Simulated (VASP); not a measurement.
# TiN (Fm-3m) in VASP: single point with PBE

Aim: the single point of TiN with PBE.

Everything below comes from runs of VASP 6.6.1. Logs are shortened: lines on timing, memory, paths and dates and some standing lists are left out, and cuts for length are marked.

### Step 1. The cell of the first run

Symmetry: Fm-3m, No. 225, cubic system. The conventional cell has a = 4.247 Å, b = 4.247 Å, c = 4.247 Å, α = 90.00°, β = 90.00°, γ = 90.00°. Ti (site symmetry m-3m) has 6 N at 2.12 Å within 2.8 Å. N (site symmetry m-3m) has 6 Ti at 2.12 Å within 2.8 Å.

### Step 2. Single point, PBE

Contents of INCAR:

```
SYSTEM = TiN
PREC = Accurate
ENCUT = 600
EDIFF = 1E-6
ISMEAR = 0
SIGMA = 0.1
LREAL = .False.
LASPH = .True.
NELM = 120
ALGO = Normal
ISIF = 2
LWAVE = .False.
LCHARG = .True.
GGA = PE
LELF = .True.
LVHAR = .True.
NBANDS = 16
GGA_COMPAT = .False.
```

Contents of KPOINTS:

```
regular mesh
0
Gamma
  18 18 18
  0 0 0
```

Contents of POSCAR:

```
TiN
1.0
    0.0000000000      2.1234484635      2.1234484635
    2.1234484635      0.0000000000      2.1234484635
    2.1234484635      2.1234484635      0.0000000000
Ti N
1 1
Direct
    0.0000000000      0.0000000000      0.0000000000
    0.5000000000      0.5000000000      0.5000000000
```

Potentials or basis: VASP PAW PBE potentials, release 64 (Ti_sv, N).

Launch:

```console
cat potpaw_PBE.64/Ti_sv/POTCAR potpaw_PBE.64/N/POTCAR > POTCAR
mpirun -np 1 vasp_std > vasp.out
```

OUTCAR:

```text
SYSTEM = TiN
   PREC = Accurate
   ENCUT = 600
   EDIFF = 1E-6
   ISMEAR = 0
   LREAL = .False.
   LASPH = .True.
   NELM = 120
   ISIF = 2
   GGA = PE

 ion  position               nearest neighbor table
   1  0.000  0.000  0.000-   2 2.12   2 2.12   2 2.12   2 2.12   2 2.12   2 2.12
   2  0.500  0.500  0.500-   1 2.12   1 2.12   1 2.12   1 2.12   1 2.12   1 2.12

  LATTYP: Found a face centered cubic cell.
 ALAT       =     4.2468969270

  Lattice vectors:

 A1 = (   0.0000000000,   2.1234484635,   2.1234484635)
 A2 = (   2.1234484635,   0.0000000000,   2.1234484635)
 A3 = (   2.1234484635,   2.1234484635,   0.0000000000)

Analysis of symmetry for initial positions (statically):
=====================================================================
 Subroutine PRICEL returns:
 Original cell was already a primitive cell.

 Routine SETGRP: Setting up the symmetry group for a
 face centered cubic supercell.

 Subroutine GETGRP returns: Found 48 space group operations
 (whereof 48 operations were pure point group operations)
 out of a pool of 48 trial point group operations.

The static configuration has the point symmetry O_h .

Analysis of symmetry for dynamics (positions and initial velocities):
=====================================================================
 Subroutine PRICEL returns:
 Original cell was already a primitive cell.

 Routine SETGRP: Setting up the symmetry group for a
 face centered cubic supercell.

 Subroutine GETGRP returns: Found 48 space group operations
 (whereof 48 operations were pure point group operations)
 out of a pool of 48 trial point group operations.

The dynamic configuration has the point symmetry O_h .

 Subroutine INISYM returns: Found 48 space group operations
 (whereof 48 operations are pure point group operations),
 and found     1 'primitive' translations

----------------------------------------------------------------------------------------

                                     Primitive cell

  volume of cell :      19.1494

  direct lattice vectors                    reciprocal lattice vectors
     0.000000000  2.123448463  2.123448463    -0.235466040  0.235466040  0.235466040
     2.123448463  0.000000000  2.123448463     0.235466040 -0.235466040  0.235466040
     2.123448463  2.123448463  0.000000000     0.235466040  0.235466040 -0.235466040

  length of vectors
     3.003009616  3.003009616  3.003009616     0.407839144  0.407839144  0.407839144

  position of ions in fractional coordinates (direct lattice)
     0.000000000  0.000000000  0.000000000
     0.500000000  0.500000000  0.500000000

  ion indices of the primitive-cell ions
   primitive index   ion index
                 1           1
                 2           2

----------------------------------------------------------------------------------------

 KPOINTS: regular mesh

Automatic generation of k-mesh.
 Grid dimensions read from file:
 generate k-points for:   18   18   18

 Generating k-lattice:

  Cartesian coordinates                     Fractional coordinates (reciprocal lattice)
    -0.013081447  0.013081447  0.013081447     0.055555556  0.000000000  0.000000000
     0.013081447 -0.013081447  0.013081447     0.000000000  0.055555556  0.000000000
     0.013081447  0.013081447 -0.013081447     0.000000000  0.000000000  0.055555556

  Length of vectors
     0.022657730  0.022657730  0.022657730

  Shift w.r.t. Gamma in fractional coordinates (k-lattice)
     0.000000000  0.000000000  0.000000000

 Subroutine IBZKPT returns following result:
 ===========================================

 Found    195 irreducible k-points:

 Following reciprocal coordinates:
            Coordinates               Weight
  0.000000  0.000000  0.000000      1.000000
  0.055556  0.000000  0.000000      8.000000
  0.111111  0.000000  0.000000      8.000000
  0.166667  0.000000  0.000000      8.000000
  0.222222  0.000000  0.000000      8.000000
  0.277778  0.000000  0.000000      8.000000
[... 16 lines left out ...]
 -0.277778  0.055556  0.000000     24.000000
 -0.222222  0.055556  0.000000     24.000000
 [... further k-points ...]
   k-points           NKPTS =    195   k-points in BZ     NKDIM =    195   number of bands    NBANDS=     16
   number of dos      NEDOS =    301   number of ions     NIONS =      2
   total plane-waves  NPLWV =  13824
   dimension x,y,z NGX =    24 NGY =   24 NGZ =   24
   dimension x,y,z NGXF=    48 NGYF=   48 NGZF=   48
   ions per type =               1   1
   NGX,Y,Z   is equivalent  to a cutoff of  13.29, 13.29, 13.29 a.u.
   NGXF,Y,Z  is equivalent  to a cutoff of  26.57, 26.57, 26.57 a.u.
 SYSTEM =  TiN
   PREC   = accura    normal or accurate (medium, high low for compatibility)
   ISTART =      0    job   : 0-new  1-cont  2-samecut
   ICHARG =      2    charge: 1-file 2-atom 10-const
   ISPIN  =      1    spin polarized calculation?
   LNONCOLLINEAR =      F non collinear calculations
   LSORBIT =      F    spin-orbit coupling
   LASPH  =      T    aspherical Exc in radial PAW
   ENCUT  =  600.0 eV  44.10 Ry    6.64 a.u.   6.00  6.00  6.00*2*pi/ulx,y,z
   NELM   =    120;   NELMIN=  2; NELMDL= -5     # of ELM steps
   EDIFF  = 0.1E-05   stopping-criterion for ELM
   LREAL  =      F    real-space projection
   EDIFFG = 0.1E-04   stopping-criterion for IOM
   NSW    =      0    number of steps for IOM
   IBRION =     -1    ionic relax: 0-MD 1-quasi-New 2-CG
   NFREE  =      0    steps in history (QN), initial steepest desc. (CG)
   ISIF   =      2    stress and relaxation
   ISYM   =      2    0-nonsym 1-usesym 2-fastsym
   POTIM  = 0.5000    time-step for ionic-motion
   TEBEG  =    0.0;   TEEND  =   0.0 temperature during run
   PSTRESS=    0.0 pullay stress
   NELECT =      17.0000    total number of electrons
   NUPDOWN=      -1.0000    fix difference up-down
   EMIN   =  10.00;   EMAX   =-10.00  energy-range for DOS
   EFERMI =   0.00;   METHOD = LEGACY
   ISMEAR =     0;   SIGMA  =   0.10  broadening in eV -4-tet -1-fermi 0-gaus
   EFERMI_NEDOS =   21; number of points for ismear=-14 and -15
   IALGO  =     38    algorithm
   IMIX   =      4    mixing-type and parameters
     AMIX     =   0.40;   BMIX     =  1.00
     AMIX_MAG =   1.60;   BMIX_MAG =  1.00
  volume/ion in A,a.u.               =       9.57        64.61
  Fermi-wavevector in a.u.,A,eV,Ry     =   1.573401  2.973297 33.682455  2.475591
  Thomas-Fermi vector in A             =   2.674691
   LORBIT       =      0    0 simple, 1 ext, 2 COOP (PROOUT), +10 PAW based schemes
   GGA     = PE    functional components
   LHFCALC =     F    Hartree Fock is set to
   AEXX    =    0.0000 exact exchange contribution
   IVDW    =     0    specifies the selected vdW correction
   LEPSILON=     F    determine dielectric tensor
   LRPA    =     F    only Hartree local field effects (RPA)
 non-spin polarized calculation
 Gauss-broadening in eV      SIGMA  =   0.10
  energy-cutoff  :      600.00
  volume of cell :       19.15
 maximum number of plane-waves:       650
   NGX = 11   NGY = 11   NGZ = 11

 number of electron      17.0000002 magnetization

 Free energy of the ion-electron system (eV)
  ---------------------------------------------------
  ext. energy  EPLUGINS =         0.00000000
  ---------------------------------------------------
  free energy    TOTEN  =       -19.63990464 eV

  energy without entropy =      -19.63562724  energy(sigma->0) =      -19.63776594

 E-fermi :  11.4005     XC(G=0): -12.9998

 val. band max:       11.3697681860   @ k =  -0.1667   0.1111   0.0000
 cond. band min:      11.4050640537   @ k =   0.1111   0.0556   0.0000
 fundamental gap:      0.0352958677
 Fermi energy:        11.4004941663

 k-point     1 :       0.0000    0.0000    0.0000
  band No.  band energies     occupation
      1     -46.4767      2.00000
      2     -22.4594      2.00000
      3     -22.4594      2.00000
      4     -22.4594      2.00000
      5      -5.6808      2.00000
      6       9.3597      2.00000
[... 8 lines left out ...]
     15      24.5619      0.00000
     16      31.0920      0.00000

 k-point     2 :       0.0556    0.0000    0.0000
  band No.  band energies     occupation
      1     -46.4739      2.00000
      2     -22.4795      2.00000
      3     -22.4611      2.00000
      4     -22.4611      2.00000
      5      -5.6208      2.00000
      6       8.9966      2.00000
[... 8 lines left out ...]
     15      24.6085      0.00000
     16      31.0082      0.00000

 k-point     3 :       0.1111    0.0000    0.0000
  band No.  band energies     occupation
      1     -46.4657      2.00000
      2     -22.5370      2.00000
      3     -22.4659      2.00000
      4     -22.4659      2.00000
      5      -5.4456      2.00000
      6       8.2161      2.00000
[... 8 lines left out ...]
     15      24.6766      0.00000
     16      30.7352      0.00000

 k-point     4 :       0.1667    0.0000    0.0000
  band No.  band energies     occupation
      1     -46.4531      2.00000
      2     -22.6241      2.00000
      3     -22.4733      2.00000
      4     -22.4733      2.00000
      5      -5.1688      2.00000
      6       7.2906      2.00000
[... 8 lines left out ...]
     15      24.6133      0.00000
     16      30.1875      0.00000
[... 324 lines left out ...]
 k-point    22 :      -0.3333    0.0556    0.0000
  band No.  band energies     occupation
      1     -46.3994      2.00000
      2     -22.9662      2.00000
      3     -22.5243      2.00000
      4     -22.4979      2.00000
      5      -3.8492      2.00000
      6       4.3749      2.00000
[... 8 lines left out ...]
     15      24.3399      0.00000
     16      26.8281      0.00000

 k-point    23 :      -0.2778    0.0556    0.0000
  band No.  band energies     occupation
      1     -46.4140      2.00000
      2     -22.8726      2.00000
      3     -22.5168      2.00000
      4     -22.4876      2.00000
      5      -4.2456      2.00000
      6       5.1071      2.00000
[... 8 lines left out ...]
     15      24.1803      0.00000
     16      27.5936      0.00000

 k-point    24 :      -0.2222    0.0556    0.0000
  band No.  band energies     occupation
      1     -46.4302      2.00000
      2     -22.7672      2.00000
      3     -22.5068      2.00000
      4     -22.4775      2.00000
      5      -4.6494      2.00000
      6       5.9447      2.00000
[... 8 lines left out ...]
     15      24.3099      0.00000
     16      28.4166      0.00000

 [... further k-points ...]
[... 5 lines left out ...]
  --------------------------------------------------------------------------------------
  -------------------------------------------------------------------------------------
  Total        0.0388819      0.0388819      0.0388819      0.0000000     -0.0000000     -0.0000000
  in kB        3.2531417      3.2531417      3.2531417      0.0000000     -0.0000000     -0.0000000
  external PRESSURE =       3.2531417 kB  Pullay stress =       0.0000000 kB

 VOLUME and BASIS-vectors are now :
 -----------------------------------------------------------------------------
  energy-cutoff  :      600.00
  volume of cell :       19.15
      direct lattice vectors                 reciprocal lattice vectors
     0.000000000  2.123448463  2.123448463    -0.235466040  0.235466040  0.235466040
     2.123448463  0.000000000  2.123448463     0.235466040 -0.235466040  0.235466040
     2.123448463  2.123448463  0.000000000     0.235466040  0.235466040 -0.235466040

 POSITION                                       TOTAL-FORCE (eV/Angst)
 -----------------------------------------------------------------------------------
      0.00000      0.00000      0.00000         0.000000      0.000000      0.000000
      2.12345      2.12345      2.12345        -0.000000     -0.000000      0.000000
 -----------------------------------------------------------------------------------
    total drift:                                0.000000     -0.000000     -0.000000

  FREE ENERGIE OF THE ION-ELECTRON SYSTEM (eV)
  ---------------------------------------------------
  free  energy   TOTEN  =       -19.6399046446 eV

  energy  without entropy=      -19.6356272400  energy(sigma->0) =      -19.63776594
```

Run time: 43 s. Hardware: 1 thread of Intel Xeon (Emerald Rapids), shared host; peak memory 0.2 GiB.

What came out:

- Free energy: -19.6399 eV
- Pressure: 0.3 GPa
- Band gap on the k mesh: zero (an odd number of electrons rules out a gap without spin polarisation)

Levels at points of the mesh, in eV from the Fermi level:
| k point | band 7 | band 8 | band 9 | band 10 | band 11 | band 12 |
| --- | --- | --- | --- | --- | --- | --- |
| (0.00, 0.00, 0.00) | -2.04 | -2.04 | -0.61 | -0.61 | -0.61 | 0.57 |
| (0.50, 0.00, 0.00) | -5.46 | -5.46 | 1.67 | 1.67 | 2.34 | 5.70 |
| (0.50, 0.50, 0.00) | -3.23 | -3.23 | -3.05 | 1.63 | 2.36 | 2.36 |

Caveat: an odd number of electrons without spin polarisation forces a metal; a magnetic or distorted state may lie lower.

The gap in the log of VASP goes by the Fermi energy; the results here count the filled bands.